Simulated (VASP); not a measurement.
Write the native input for VASP 6.6.1 that does the following.

* Task: single point
* Functional: PBEsol
* Potentials or basis: VASP PAW PBE potentials, release 64 (Pb_d, Se)
* Cutoff: 520 eV
* k mesh: 4 × 4 × 4
* Occupations: gaussian, width 0.1 eV
* Spin: no spin polarisation
* Dipole correction: no
* Further INCAR settings: LREAL = Auto; ALGO = Normal; EDIFF = 1e-07; NBANDS = 86

The structure of Pb7Se8 (a cell with a defect) lies in POSCAR:

```
Pb7Se8
1.0
   -6.1031549502      0.0000000000      6.1031549502
   -6.1031549502     -6.1031549502      0.0000000000
    0.0000000000     -6.1031549502      6.1031549502
Pb Se
7 8
Direct
    0.5000000041      0.3856129361     -0.0000000819
    0.4865721130     -0.0028811328      0.5254888703
    0.5134278132      0.5091798464      0.4745112198
    0.0254887843     -0.0028811328     -0.0134278092
   -0.0254888662      0.5091798464      0.0134278911
    0.0000000000     -0.0356725336      0.4999999222
    0.0000000000      0.5261110075      0.4999999222
    0.2607311322      0.7438741990      0.2392687900
    0.2040960798      0.2469352347      0.2959038423
    0.2571170178      0.7268758595      0.7571169400
    0.2504850381      0.2678881682      0.7504851241
    0.7495148882      0.7688583263      0.2495149660
    0.7428830723      0.2411098050      0.2428829863
    0.7392687941      0.7438742809      0.7607311363
    0.7959038464      0.2469353166      0.7040960839
```

These files were run (other wordings do the same):

INCAR

```
PREC = Accurate
ENCUT = 520
EDIFF = 1E-7
ISMEAR = 0
SIGMA = 0.1
LREAL = Auto
LASPH = True
NELM = 100
ALGO = Normal
ISIF = 2
LWAVE = False
LCHARG = False
GGA = PS
NBANDS = 86
```

KPOINTS

```
Automatic mesh
0
Gamma
  4 4 4
```

Potentials or basis: VASP PAW PBE potentials, release 64 (Pb_d, Se).

Run with:

```sh
$ cat potpaw_PBE.64/Pb_d/POTCAR potpaw_PBE.64/Se/POTCAR > POTCAR
$ mpirun -np 1 vasp_std > vasp.out
```

Results of the run:

The pressure is -1.5 GPa and the largest force is 0.669 eV/Å. The band gap on the k mesh is zero (bands 73 and 74 overlap by 0.22 eV).

Caveat: the PAW data sets were made with another functional, which shifts forces and pressure a little; spin-orbit coupling is left out, which moves the levels of the heavy elements.

Wall time 14 min on 1 thread of AMD EPYC 9R45 96-Core Processor (Zen 5) (shared host), peak memory 0.77 GiB.
